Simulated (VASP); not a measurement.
# InSe (P6_3/mmc) in VASP: a series of runs

The runs below take InSe through relaxation of shape and atoms at fixed volume, with PBE.

Everything below comes from runs of VASP 6.6.1. Logs are shortened: lines on timing, memory, paths and dates and some standing lists are left out, and cuts for length are marked.

**1. The cell of the first run**

The structure is hexagonal, space group P6_3/mmc (No. 194). Conventional cell: a = 4.013 Å, b = 4.013 Å, c = 17.075 Å, α = 90.00°, β = 90.00°, γ = 120.00°. In (site symmetry 3m) has 3 Se at 2.64 Å and 1 In at 2.78 Å within 3.5 Å. Within 3.5 Å of Se (site symmetry 3m) lie 3 In at 2.64 Å.

**2. Relaxation of shape and atoms at fixed volume, PBE (29.76 Å³/atom)**

Contents of INCAR:

```
SYSTEM = InSe
PREC = Accurate
ENCUT = 600
EDIFF = 1E-6
ISMEAR = 0
SIGMA = 0.02
LREAL = .False.
LASPH = .True.
NELM = 60
ALGO = Normal
ISIF = 4
LWAVE = .False.
LCHARG = .False.
GGA = PE
IBRION = 2
NSW = 50
EDIFFG = -0.01
```

Contents of KPOINTS:

```
regular mesh
0
Gamma
  12 12 2
  0 0 0
```

Contents of POSCAR:

```
InSe
1.0
    4.0125994631      0.0000000000      0.0000000000
   -2.0062997315      3.4750130702      0.0000000000
    0.0000000000      0.0000000000     17.0748187328
In Se
4 4
Direct
    0.3333333333      0.6666666667      0.1685896910
    0.6666666667      0.3333333333      0.6685896910
    0.3333333333      0.6666666667      0.3314103090
    0.6666666667      0.3333333333      0.8314103090
    0.3333333333      0.6666666667      0.5944027541
    0.6666666667      0.3333333333      0.0944027541
    0.3333333333      0.6666666667      0.9055972459
    0.6666666667      0.3333333333      0.4055972459
```

Potentials or basis: VASP PAW PBE potentials, release 64 (In_d, Se).

On the command line:

```bash
$ cat potpaw_PBE.64/In_d/POTCAR potpaw_PBE.64/Se/POTCAR > POTCAR
$ mpirun -np 1 vasp_std > vasp.out
```

OUTCAR:

```text
SYSTEM = InSe
   PREC = Accurate
   ENCUT = 600
   EDIFF = 1E-6
   ISMEAR = 0
   LREAL = .False.
   LASPH = .True.
   NELM = 60
   ISIF = 4
   GGA = PE
   IBRION = 2
   NSW = 50
   EDIFFG = -0.01

 ion  position               nearest neighbor table
   1  0.333  0.667  0.169-   6 2.64   6 2.64   6 2.64   3 2.78
   2  0.667  0.333  0.669-   5 2.64   5 2.64   5 2.64   4 2.78
   3  0.333  0.667  0.331-   8 2.64   8 2.64   8 2.64   1 2.78
   4  0.667  0.333  0.831-   7 2.64   7 2.64   7 2.64   2 2.78
   5  0.333  0.667  0.594-   2 2.64   2 2.64   2 2.64
   6  0.667  0.333  0.094-   1 2.64   1 2.64   1 2.64
   7  0.333  0.667  0.906-   4 2.64   4 2.64   4 2.64
   8  0.667  0.333  0.406-   3 2.64   3 2.64   3 2.64

  LATTYP: Found a hexagonal cell.
 ALAT       =     4.0125994631
 C/A-ratio  =     4.2553010560

  Lattice vectors:

 A1 = (   4.0125994631,   0.0000000000,   0.0000000000)
 A2 = (  -2.0062997315,   3.4750130702,   0.0000000000)
 A3 = (   0.0000000000,   0.0000000000,  17.0748187328)

Analysis of symmetry for initial positions (statically):
=====================================================================
 Subroutine PRICEL returns:
 Original cell was already a primitive cell.

 Routine SETGRP: Setting up the symmetry group for a
 hexagonal supercell.

 Subroutine GETGRP returns: Found 24 space group operations
 (whereof 12 operations were pure point group operations)
 out of a pool of 24 trial point group operations.

The static configuration has the point symmetry D_3d.
 The point group associated with its full space group is D_6h.

Analysis of symmetry for dynamics (positions and initial velocities):
=====================================================================
 Subroutine PRICEL returns:
 Original cell was already a primitive cell.

 Routine SETGRP: Setting up the symmetry group for a
 hexagonal supercell.

 Subroutine GETGRP returns: Found 24 space group operations
 (whereof 12 operations were pure point group operations)
 out of a pool of 24 trial point group operations.

The dynamic configuration has the point symmetry D_3d.
 The point group associated with its full space group is D_6h.

 Subroutine INISYM returns: Found 24 space group operations
 (whereof 12 operations are pure point group operations),
 and found     1 'primitive' translations

----------------------------------------------------------------------------------------

                                     Primitive cell
[... 126 lines left out ...]
  Thomas-Fermi vector in A             =   2.255471
   LORBIT       =      0    0 simple, 1 ext, 2 COOP (PROOUT), +10 PAW based schemes
   GGA     = PE    functional components
   LHFCALC =     F    Hartree Fock is set to
   AEXX    =    0.0000 exact exchange contribution
   IVDW    =     0    specifies the selected vdW correction
   LEPSILON=     F    determine dielectric tensor
   LRPA    =     F    only Hartree local field effects (RPA)
 conjugate gradient relaxation of ions
 non-spin polarized calculation
 Gauss-broadening in eV      SIGMA  =   0.02
  energy-cutoff  :      600.00
  volume of cell :      238.09
 maximum number of plane-waves:      7998
   NGX = 17   NGY = 17   NGZ = 69

--------------------------------------- Ionic step        1  -------------------------------------------

 number of electron      76.0000006 magnetization

 Free energy of the ion-electron system (eV)
  ---------------------------------------------------
  ext. energy  EPLUGINS =         0.00000000
  ---------------------------------------------------
  free energy    TOTEN  =       -28.31784144 eV

  energy without entropy =      -28.31784144  energy(sigma->0) =      -28.31784144

------------------------ aborting loop because EDIFF is reached ----------------------------------------

  FORCE on cell =-STRESS in cart. coord.  units (eV):
  Direction    XX          YY          ZZ          XY          YZ          ZX
  --------------------------------------------------------------------------------------
  -------------------------------------------------------------------------------------
  Total        3.9420049      3.9420049      3.7031392      0.0000000      0.0000000      0.0000000
  in kB       26.5270766     26.5270766     24.9196690      0.0000000      0.0000000      0.0000000
  external PRESSURE =      25.9912741 kB  Pullay stress =       0.0000000 kB
[... 107 lines left out ...]
  FREE ENERGIE OF THE ION-ELECTRON SYSTEM (eV)
  ---------------------------------------------------
  free  energy   TOTEN  =       -28.3295108357 eV

  energy  without entropy=      -28.3295108357  energy(sigma->0) =      -28.32951084

[... ionic steps 4 to 9 ...]

--------------------------------------- Ionic step       10  -------------------------------------------

 number of electron      76.0000010 magnetization

------------------------ aborting loop because EDIFF is reached ----------------------------------------
[... 79 lines left out ...]
--------------------------------------- Ionic step       12  -------------------------------------------

 number of electron      76.0000009 magnetization

 Free energy of the ion-electron system (eV)
  ---------------------------------------------------
  ext. energy  EPLUGINS =         0.00000000
  ---------------------------------------------------
  free energy    TOTEN  =       -28.34392683 eV

  energy without entropy =      -28.34392683  energy(sigma->0) =      -28.34392683

 E-fermi :   4.0118     XC(G=0):  -8.8281

 val. band max:        3.9051638425   @ k =   0.0000   0.0000   0.0000
 cond. band min:       4.2891893585   @ k =   0.0000   0.0000   0.0000
 fundamental gap:      0.3840255160
 Fermi energy:         4.0117583277

 k-point     1 :       0.0000    0.0000    0.0000
  band No.  band energies     occupation
      1     -10.8500      2.00000
      2     -10.8494      2.00000
      3     -10.6669      2.00000
      4     -10.6669      2.00000
      5     -10.6666      2.00000
      6     -10.6666      2.00000
[... 1141 lines left out ...]
     44       7.8041      0.00000
     45       8.0091      0.00000

 [... further k-points ...]

------------------------ aborting loop because EDIFF is reached ----------------------------------------

  FORCE on cell =-STRESS in cart. coord.  units (eV):
  Direction    XX          YY          ZZ          XY          YZ          ZX
  --------------------------------------------------------------------------------------
  -------------------------------------------------------------------------------------
  Total        2.3779100      2.3779100      2.3731452      0.0000000      0.0000000     -0.0000000
  in kB       16.0017558     16.0017558     15.9696916      0.0000000      0.0000000     -0.0000000
  external PRESSURE =      15.9910677 kB  Pullay stress =       0.0000000 kB
[... 23 lines left out ...]
  FREE ENERGIE OF THE ION-ELECTRON SYSTEM (eV)
  ---------------------------------------------------
  free  energy   TOTEN  =       -28.3439268347 eV

  energy  without entropy=      -28.3439268347  energy(sigma->0) =      -28.34392683

 reached required accuracy - stopping structural energy minimisation
```

OSZICAR:

```text
N       E                     dE             d eps       ncg     rms          rms(c)
DAV:   1     0.816579640951E+03    0.81658E+03   -0.36876E+04  3420   0.206E+03
DAV:   2     0.100385171515E+03   -0.71619E+03   -0.70173E+03  3428   0.513E+02
DAV:   3    -0.204864492507E+02   -0.12087E+03   -0.11683E+03  4101   0.212E+02
[... 102 lines left out ...]
DAV:   2    -0.283439841045E+02   -0.86664E-04   -0.22685E-03  4769   0.391E-01    0.485E-02
DAV:   3    -0.283439468814E+02    0.37223E-04   -0.80616E-05  4461   0.535E-02    0.341E-02
DAV:   4    -0.283439270184E+02    0.19863E-04   -0.29704E-05  3678   0.457E-02    0.968E-03
DAV:   5    -0.283439269979E+02    0.20550E-07   -0.11229E-05  4288   0.218E-02    0.664E-03
DAV:   6    -0.283439268347E+02    0.16320E-06   -0.84402E-07  1950   0.957E-03
  12 F= -.28343927E+02 E0= -.28343927E+02  d E =-.568328E-04
```

CONTCAR:

```text
InSe
   1.00000000000000
     4.0348008450693387    0.0000000000173127    0.0000000000000000
    -2.0174004224693998    3.4942400309417776    0.0000000000000000
     0.0000000000000000    0.0000000000000000   16.8874282589440483
  In              Se
     4     4
Direct
     0.3333333332999970    0.6666666667000030    0.1671801658489389
     0.6666666667000030    0.3333333332999970    0.6671801658489388
     0.3333333332999970    0.6666666667000030    0.3328198341510610
     0.6666666667000030    0.3333333332999970    0.8328198341510612
     0.3333333332999970    0.6666666667000030    0.5909003031568706
     0.6666666667000030    0.3333333332999970    0.0909003031568705
     0.3333333332999970    0.6666666667000030    0.9090996968431294
     0.6666666667000030    0.3333333332999970    0.4090996968431296

  0.00000000E+00  0.00000000E+00  0.00000000E+00
  0.00000000E+00  0.00000000E+00  0.00000000E+00
  0.00000000E+00  0.00000000E+00  0.00000000E+00
  0.00000000E+00  0.00000000E+00  0.00000000E+00
  0.00000000E+00  0.00000000E+00  0.00000000E+00
  0.00000000E+00  0.00000000E+00  0.00000000E+00
  0.00000000E+00  0.00000000E+00  0.00000000E+00
  0.00000000E+00  0.00000000E+00  0.00000000E+00
```

It took 38 min on 1 thread of Intel Xeon 6975P-C (Granite Rapids), shared host; peak memory 0.66 GiB.

What came out:

```yaml
Free_energy: -28.3439 eV
Energy_gained_by_relaxing: 3.3 meV/atom
Ionic_steps: 12
Pressure_after_relaxing: 1.6 GPa
Band_gap_on_the_k_mesh: 0.38 eV
```

Step by step:
| step | energy change (eV) | largest force (eV/Å) | pressure (GPa) | volume (Å³) |
| --- | --- | --- | --- | --- |
| 1 | 0.0000 | 0.2616 | 2.60 | 238.09 |
| 2 | -0.0107 | 0.1355 | 2.27 | 238.09 |
| 3 | -0.0117 | 0.1557 | 2.15 | 238.09 |
| 4 | -0.0172 | 0.1029 | 1.99 | 238.09 |
| 5 | -0.0191 | 0.0459 | 1.81 | 238.09 |
| 6 | -0.0223 | 0.0275 | 1.76 | 238.09 |
| 7 | -0.0252 | 0.0033 | 1.68 | 238.09 |
| 8 | -0.0246 | 0.0506 | 1.53 | 238.09 |
| 9 | -0.0260 | 0.0193 | 1.61 | 238.09 |
| 10 | -0.0260 | 0.0210 | 1.61 | 238.09 |
| 11 | -0.0260 | 0.0289 | 1.57 | 238.09 |
| 12 | -0.0261 | 0.0010 | 1.60 | 238.09 |

Final structure:
```
In Se
1.0
     4.03480    0.00000    0.00000
    -2.01740    3.49424    0.00000
     0.00000    0.00000   16.88743
In Se
4 4
Cartesian
  0.0000 2.3295 2.8232
  2.0174 1.1647 11.2670
  0.0000 2.3295 5.6205
  2.0174 1.1647 14.0642
  0.0000 2.3295 9.9788
  2.0174 1.1647 1.5351
  0.0000 2.3295 15.3524
  2.0174 1.1647 6.9086
```

Levels at points of the mesh, in eV from the valence-band top:
```tsv
k point	band 34	band 35	band 36	band 37	band 38	band 39	band 40	band 41	band 42	band 43
(0.00, 0.00, 0.00)	-1.15	-1.15	-1.08	-1.08	0.00	0.38	1.70	2.13	2.14	4.22
(0.50, 0.00, 0.00)	-2.14	-2.05	-2.02	-1.96	-1.34	1.15	1.25	1.93	1.94	3.35
(0.00, 0.00, 0.50)	-1.11	-1.11	-1.11	-0.89	-0.89	1.21	1.21	2.14	2.14	4.29
(0.50, 0.00, 0.50)	-2.26	-2.03	-2.03	-1.68	-1.68	1.49	1.49	1.61	1.61	3.56
```

Caveat: spin-orbit coupling is left out, which moves the levels of the heavy elements; this functional lacks dispersion, which binds layers or chains, so the pressure and a relaxed spacing across them are unreliable.

[end of part 1 of 2]
